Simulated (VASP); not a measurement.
# Mg2CdS3 (Immm) in VASP: single point with PBE

Aim: the single point of Mg2CdS3 with PBE.

Everything below comes from runs of VASP 6.6.1. Logs are shortened: lines on timing, memory, paths and dates and some standing lists are left out, and cuts for length are marked.

### 1 The cell of the first run

The structure is orthorhombic, space group Immm (No. 71). Conventional cell: a = 3.777 Å, b = 5.324 Å, c = 11.314 Å, α = 90.00°, β = 90.00°, γ = 90.00°. Mg (site symmetry mm2) has 6 S at 2.62 to 2.66 Å within 3.5 Å. Cd (site symmetry mmm) has 6 S at 2.66 to 2.73 Å within 3.5 Å. Within 3.5 Å of S (site symmetry mm2) lie 4 Mg at 2.62 to 2.66 Å and 2 Cd at 2.73 Å. S (site symmetry mmm) has 4 Mg at 2.66 Å and 2 Cd at 2.66 Å within 3.5 Å.

### 2 Single point, PBE

File INCAR:

```
SYSTEM = Mg2CdS3
PREC = Accurate
ENCUT = 600
EDIFF = 1E-6
ISMEAR = 0
SIGMA = 0.15
LREAL = .False.
LASPH = .True.
NELM = 120
ALGO = Normal
ISIF = 2
LWAVE = .False.
LCHARG = .False.
GGA = PE
NBANDS = 26
GGA_COMPAT = .False.
```

File KPOINTS:

```
Automatic mesh
0
Gamma
  4 4 4
  0 0 0
```

File POSCAR:

```
Mg2CdS3
1.0
   -1.8884717545      2.6621779522      5.6567894474
    1.8884717545     -2.6621779522      5.6567894474
    1.8884717545      2.6621779522     -5.6567894474
Mg Cd S
2 1 3
Direct
    0.6653444544      0.6653444544      0.0000000000
    0.3346555456      0.3346555456      0.0000000000
    0.0000000000      0.0000000000      0.0000000000
    0.1742568432      0.6742568432      0.5000000000
    0.8257431568      0.3257431568      0.5000000000
    0.5000000000      0.0000000000      0.5000000000
```

Potentials or basis: VASP PAW PBE potentials, release 64 (Mg, Cd, S).

Command:

```
> cat potpaw_PBE.64/Mg/POTCAR potpaw_PBE.64/Cd/POTCAR potpaw_PBE.64/S/POTCAR > POTCAR
> mpirun -np 1 vasp_std > vasp.out
```

OUTCAR:

```text
SYSTEM = Mg2CdS3
   PREC = Accurate
   ENCUT = 600
   EDIFF = 1E-6
   ISMEAR = 0
   LREAL = .False.
   LASPH = .True.
   NELM = 120
   ISIF = 2
   GGA = PE

 ion  position               nearest neighbor table
   1  0.665  0.665  0.000-   5 2.62   5 2.62   6 2.66   6 2.66   4 2.66   4 2.66
   2  0.335  0.335  0.000-   4 2.62   4 2.62   6 2.66   6 2.66   5 2.66   5 2.66
   3  0.000  0.000  0.000-   6 2.66   6 2.66   4 2.73   4 2.73   5 2.73   5 2.73
   4  0.174  0.674  0.500-   2 2.62   2 2.62   1 2.66   1 2.66   3 2.73   3 2.73
   5  0.826  0.326  0.500-   1 2.62   1 2.62   2 2.66   2 2.66   3 2.73   3 2.73
   6  0.500  0.000  0.500-   2 2.66   1 2.66   1 2.66   2 2.66   3 2.66   3 2.66

  LATTYP: Found a body centered orthorhombic cell.
 ALAT       =     3.7769435090
 B/A-ratio  =     1.4096996399
 C/A-ratio  =     2.9954323828

  Lattice vectors:

 A1 = (  -1.8884717545,   2.6621779522,   5.6567894474)
 A2 = (   1.8884717545,  -2.6621779522,   5.6567894474)
 A3 = (   1.8884717545,   2.6621779522,  -5.6567894474)

Analysis of symmetry for initial positions (statically):
=====================================================================
 Subroutine PRICEL returns:
 Original cell was already a primitive cell.

 Routine SETGRP: Setting up the symmetry group for a
 body centered orthorhombic supercell.

 Subroutine GETGRP returns: Found  8 space group operations
 (whereof  8 operations were pure point group operations)
 out of a pool of  8 trial point group operations.

The static configuration has the point symmetry D_2h.

Analysis of symmetry for dynamics (positions and initial velocities):
=====================================================================
 Subroutine PRICEL returns:
 Original cell was already a primitive cell.

 Routine SETGRP: Setting up the symmetry group for a
 body centered orthorhombic supercell.

 Subroutine GETGRP returns: Found  8 space group operations
 (whereof  8 operations were pure point group operations)
 out of a pool of  8 trial point group operations.

The dynamic configuration has the point symmetry D_2h.

 Subroutine INISYM returns: Found  8 space group operations
 (whereof  8 operations are pure point group operations),
 and found     1 'primitive' translations

----------------------------------------------------------------------------------------

                                     Primitive cell

  volume of cell :     113.7569

  direct lattice vectors                    reciprocal lattice vectors
    -1.888471755  2.662177952  5.656789447     0.000000000  0.187816145  0.088389360
     1.888471755 -2.662177952  5.656789447     0.264764352  0.000000000  0.088389360
     1.888471755  2.662177952 -5.656789447     0.264764352  0.187816145  0.000000000

  length of vectors
     6.530909881  6.530909881  6.530909881     0.207575488  0.279128718  0.324615259

  position of ions in fractional coordinates (direct lattice)
     0.665344454  0.665344454  0.000000000
     0.334655546  0.334655546  0.000000000
     0.000000000  0.000000000  0.000000000
     0.174256843  0.674256843  0.500000000
     0.825743157  0.325743157  0.500000000
     0.500000000  0.000000000  0.500000000

  ion indices of the primitive-cell ions
   primitive index   ion index
                 1           1
                 2           2
                 3           3
                 4           4
                 5           5
                 6           6

----------------------------------------------------------------------------------------

 KPOINTS: Automatic mesh

Automatic generation of k-mesh.
 Grid dimensions read from file:
 generate k-points for:    4    4    4

 Generating k-lattice:

  Cartesian coordinates                     Fractional coordinates (reciprocal lattice)
     0.000000000  0.046954036  0.022097340     0.250000000  0.000000000 -0.000000000
     0.066191088  0.000000000  0.022097340     0.000000000  0.250000000 -0.000000000
     0.066191088  0.046954036  0.000000000     0.000000000  0.000000000  0.250000000

  Length of vectors
     0.051893872  0.069782179  0.081153815

  Shift w.r.t. Gamma in fractional coordinates (k-lattice)
     0.000000000  0.000000000  0.000000000

 Subroutine IBZKPT returns following result:
 ===========================================

 Found     18 irreducible k-points:

 Following reciprocal coordinates:
            Coordinates               Weight
  0.000000  0.000000  0.000000      1.000000
  0.250000  0.000000 -0.000000      4.000000
  0.500000  0.000000 -0.000000      2.000000
  0.000000  0.250000  0.000000      4.000000
  0.250000  0.250000  0.000000      8.000000
  0.500000  0.250000  0.000000      8.000000
[... 10 lines left out ...]
 -0.250000 -0.250000  0.250000      2.000000
  0.500000  0.500000  0.500000      1.000000
   k-points           NKPTS =     18   k-points in BZ     NKDIM =     18   number of bands    NBANDS=     26
   number of dos      NEDOS =    301   number of ions     NIONS =      6
   total plane-waves  NPLWV = 157464
   dimension x,y,z NGX =    54 NGY =   54 NGZ =   54
   dimension x,y,z NGXF=   108 NGYF=  108 NGZF=  108
   ions per type =               2   1   3
   NGX,Y,Z   is equivalent  to a cutoff of  13.75, 13.75, 13.75 a.u.
   NGXF,Y,Z  is equivalent  to a cutoff of  27.49, 27.49, 27.49 a.u.
 SYSTEM =  Mg2CdS3
   PREC   = accura    normal or accurate (medium, high low for compatibility)
   ISTART =      0    job   : 0-new  1-cont  2-samecut
   ICHARG =      2    charge: 1-file 2-atom 10-const
   ISPIN  =      1    spin polarized calculation?
   LNONCOLLINEAR =      F non collinear calculations
   LSORBIT =      F    spin-orbit coupling
   LASPH  =      T    aspherical Exc in radial PAW
   ENCUT  =  600.0 eV  44.10 Ry    6.64 a.u.  13.04 13.04 13.04*2*pi/ulx,y,z
   NELM   =    120;   NELMIN=  2; NELMDL= -5     # of ELM steps
   EDIFF  = 0.1E-05   stopping-criterion for ELM
   LREAL  =      F    real-space projection
   EDIFFG = 0.1E-04   stopping-criterion for IOM
   NSW    =      0    number of steps for IOM
   IBRION =     -1    ionic relax: 0-MD 1-quasi-New 2-CG
   NFREE  =      0    steps in history (QN), initial steepest desc. (CG)
   ISIF   =      2    stress and relaxation
   ISYM   =      2    0-nonsym 1-usesym 2-fastsym
   POTIM  = 0.5000    time-step for ionic-motion
   TEBEG  =    0.0;   TEEND  =   0.0 temperature during run
   PSTRESS=    0.0 pullay stress
   NELECT =      34.0000    total number of electrons
   NUPDOWN=      -1.0000    fix difference up-down
   EMIN   =  10.00;   EMAX   =-10.00  energy-range for DOS
   EFERMI =   0.00;   METHOD = LEGACY
   ISMEAR =     0;   SIGMA  =   0.15  broadening in eV -4-tet -1-fermi 0-gaus
   EFERMI_NEDOS =   21; number of points for ismear=-14 and -15
   IALGO  =     38    algorithm
   IMIX   =      4    mixing-type and parameters
     AMIX     =   0.40;   BMIX     =  1.00
     AMIX_MAG =   1.60;   BMIX_MAG =  1.00
  volume/ion in A,a.u.               =      18.96       127.94
  Fermi-wavevector in a.u.,A,eV,Ry     =   1.094566  2.068430 16.300795  1.198075
  Thomas-Fermi vector in A             =   2.230873
   LORBIT       =      0    0 simple, 1 ext, 2 COOP (PROOUT), +10 PAW based schemes
   GGA     = PE    functional components
   LHFCALC =     F    Hartree Fock is set to
   AEXX    =    0.0000 exact exchange contribution
   IVDW    =     0    specifies the selected vdW correction
   LEPSILON=     F    determine dielectric tensor
   LRPA    =     F    only Hartree local field effects (RPA)
 non-spin polarized calculation
 Gauss-broadening in eV      SIGMA  =   0.15
  energy-cutoff  :      600.00
  volume of cell :      113.76
 maximum number of plane-waves:      3817
 NGX is ok and might be reduce to    54

 number of electron      34.0000001 magnetization

 Free energy of the ion-electron system (eV)
  ---------------------------------------------------
  ext. energy  EPLUGINS =         0.00000000
  ---------------------------------------------------
  free energy    TOTEN  =       -22.73157335 eV

  energy without entropy =      -22.73157335  energy(sigma->0) =      -22.73157335

 E-fermi :   4.1220     XC(G=0):  -9.8547

 val. band max:        3.4249781265   @ k =   0.5000   0.5000   0.5000
 cond. band min:       4.8709216139   @ k =   0.0000   0.5000   0.0000
 fundamental gap:      1.4459434875
 Fermi energy:         4.1220061023

 k-point     1 :       0.0000    0.0000    0.0000
  band No.  band energies     occupation
      1      -9.3406      2.00000
      2      -8.1951      2.00000
      3      -7.7843      2.00000
      4      -4.2495      2.00000
      5      -4.2328      2.00000
      6      -4.1289      2.00000
[... 18 lines left out ...]
     25      11.5359      0.00000
     26      11.6088      0.00000

 k-point     2 :       0.2500    0.0000   -0.0000
  band No.  band energies     occupation
      1      -9.1118      2.00000
      2      -8.2216      2.00000
      3      -7.9501      2.00000
      4      -4.2736      2.00000
      5      -4.2301      2.00000
      6      -4.1557      2.00000
[... 18 lines left out ...]
     25      11.3982      0.00000
     26      11.5828      0.00000

 k-point     3 :       0.5000    0.0000   -0.0000
  band No.  band energies     occupation
      1      -8.5964      2.00000
      2      -8.5323      2.00000
      3      -8.1227      2.00000
      4      -4.4561      2.00000
      5      -4.2273      2.00000
      6      -4.1996      2.00000
[... 398 lines left out ...]
 k-point    17 :      -0.2500   -0.2500    0.2500
  band No.  band energies     occupation
      1      -9.1791      2.00000
      2      -8.3353      2.00000
      3      -7.9036      2.00000
      4      -4.2330      2.00000
      5      -4.2283      2.00000
      6      -4.1180      2.00000
[... 18 lines left out ...]
     25      10.9462      0.00000
     26      11.7179      0.00000

 k-point    18 :       0.5000    0.5000    0.5000
  band No.  band energies     occupation
      1      -8.8184      2.00000
      2      -8.6971      2.00000
      3      -7.9998      2.00000
      4      -4.2236      2.00000
      5      -4.2163      2.00000
      6      -4.1069      2.00000
[... 18 lines left out ...]
     25      10.4920      0.00000
     26      10.9281      0.00000

------------------------ aborting loop because EDIFF is reached ----------------------------------------

  FORCE on cell =-STRESS in cart. coord.  units (eV):
  Direction    XX          YY          ZZ          XY          YZ          ZX
  --------------------------------------------------------------------------------------
  -------------------------------------------------------------------------------------
  Total       -0.0635010     -0.0863529     -0.0724164      0.0000000      0.0000000      0.0000000
  in kB       -0.8943626     -1.2162139     -1.0199289      0.0000000      0.0000000      0.0000000
  external PRESSURE =      -1.0435018 kB  Pullay stress =       0.0000000 kB

 VOLUME and BASIS-vectors are now :
 -----------------------------------------------------------------------------
  energy-cutoff  :      600.00
  volume of cell :      113.76
      direct lattice vectors                 reciprocal lattice vectors
    -1.888471755  2.662177952  5.656789447     0.000000000  0.187816145  0.088389360
     1.888471755 -2.662177952  5.656789447     0.264764352  0.000000000  0.088389360
     1.888471755  2.662177952 -5.656789447     0.264764352  0.187816145  0.000000000

 POSITION                                       TOTAL-FORCE (eV/Angst)
 -----------------------------------------------------------------------------------
      0.00000      0.00000      7.52743         0.000000     -0.000000      0.064405
      0.00000      0.00000      3.78615         0.000000     -0.000000     -0.064405
      0.00000      0.00000      0.00000        -0.000000      0.000000     -0.000000
      1.88847      0.00000      1.97147         0.000000     -0.000000      0.052127
      0.00000      2.66218      3.68532        -0.000000      0.000000     -0.052127
      0.00000      2.66218      0.00000        -0.000000      0.000000      0.000000
 -----------------------------------------------------------------------------------
    total drift:                                0.000000     -0.000000      0.000000

  FREE ENERGIE OF THE ION-ELECTRON SYSTEM (eV)
  ---------------------------------------------------
  free  energy   TOTEN  =       -22.7315733452 eV

  energy  without entropy=      -22.7315733452  energy(sigma->0) =      -22.73157335
```

Run time: 2.2 min. Hardware: 1 thread of Intel Xeon (Emerald Rapids), shared host; peak memory 0.42 GiB.

Results:

```
Free energy            : -22.7316 eV
Pressure               : -0.1 GPa
Largest force          : 0.064 eV/Å
Band gap on the k mesh : 1.45 eV (least direct gap 1.53 eV)
```

Forces on the atoms (eV/Å):
```
Mg   0.000  0.000  0.064
Mg   0.000  0.000 -0.064
Cd   0.000  0.000  0.000
S    0.000  0.000  0.052
S    0.000  0.000 -0.052
S    0.000  0.000  0.000
```

Caveat: the k points lie up to 0.44 Å⁻¹ apart.
